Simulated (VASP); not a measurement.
**CsRu4: single point with PBE**

The system is CsRu4.

```
CELL_PARAMETERS angstrom
1.92471 -3.54626 -0.00477
2.11815 3.66280 -0.00091
-0.00935 0.00206 8.85316
ATOMIC_POSITIONS crystal
Cs 0.99994 0.99962 0.00029
Ru 0.66768 0.33432 0.65231
Ru 0.33221 0.66576 0.34746
Ru 0.35366 0.67763 0.61634
Ru 0.64651 0.32267 0.38359
```

* Program: VASP 6.6.1
* Task: single point
* Functional: PBE
* Potentials or basis: VASP PAW PBE potentials, release 64 (Cs_sv, Ru_pv)
* Cutoff: 520 eV
* k mesh: 6 × 6 × 4
* Occupations: gaussian, width 0.2 eV
* Spin: no spin polarisation
* Dipole correction: no
* Further INCAR settings: ALGO = Fast; EDIFF = 1e-07; NBANDS = 40

```yaml
Pressure: 0.2 GPa
Largest_force: 0.045 eV/Å
Band_gap_on_the_k_mesh: zero (an odd number of electrons rules out a gap without spin polarisation)
```

Forces in eV/Å, atoms in the order of the input:
```
Cs   0.000  0.001 -0.006
Ru   0.001 -0.007  0.044
Ru   0.009  0.005 -0.021
Ru  -0.003  0.007  0.009
Ru  -0.008 -0.006 -0.025
```

Stress tensor (GPa, compression positive):
```
 0.09  0.06 -0.01
 0.06  0.31  0.01
-0.01  0.01  0.13
```

Levels at points of the mesh, in eV from the Fermi level:
```tsv
k point	band 28	band 29	band 30	band 31	band 32	band 33	band 34	band 35	band 36	band 37
(0.00, 0.00, 0.00)	-2.19	-1.62	-1.14	-0.83	-0.79	-0.49	-0.45	-0.38	0.04	0.88
(0.50, 0.00, 0.00)	-2.01	-1.53	-0.92	-0.67	-0.47	0.38	0.62	0.85	1.13	1.16
(0.00, 0.50, 0.00)	-1.80	-1.34	-1.11	-0.91	-0.64	0.78	0.91	1.01	1.16	1.46
(0.50, 0.50, 0.00)	-1.81	-1.35	-1.10	-0.90	-0.63	0.77	0.91	1.00	1.15	1.44
(0.00, 0.00, 0.50)	-2.18	-1.64	-1.61	-1.18	-0.81	-0.81	-0.49	0.04	0.79	0.92
(0.50, 0.00, 0.50)	-1.95	-1.82	-0.48	-0.47	-0.11	0.39	0.42	0.62	1.12	1.38
(0.00, 0.50, 0.50)	-1.74	-1.68	-0.74	-0.68	-0.33	0.45	0.90	1.11	1.38	1.39
(0.50, 0.50, 0.50)	-1.75	-1.69	-0.73	-0.67	-0.32	0.45	0.89	1.08	1.37	1.39
```

Wall time 6.3 min on 1 thread of Intel(R) Xeon(R) 6975P-C (Granite Rapids) (shared host), peak memory 0.45 GiB.

Caveat: spin-orbit coupling is left out, which moves the levels of the heavy elements.
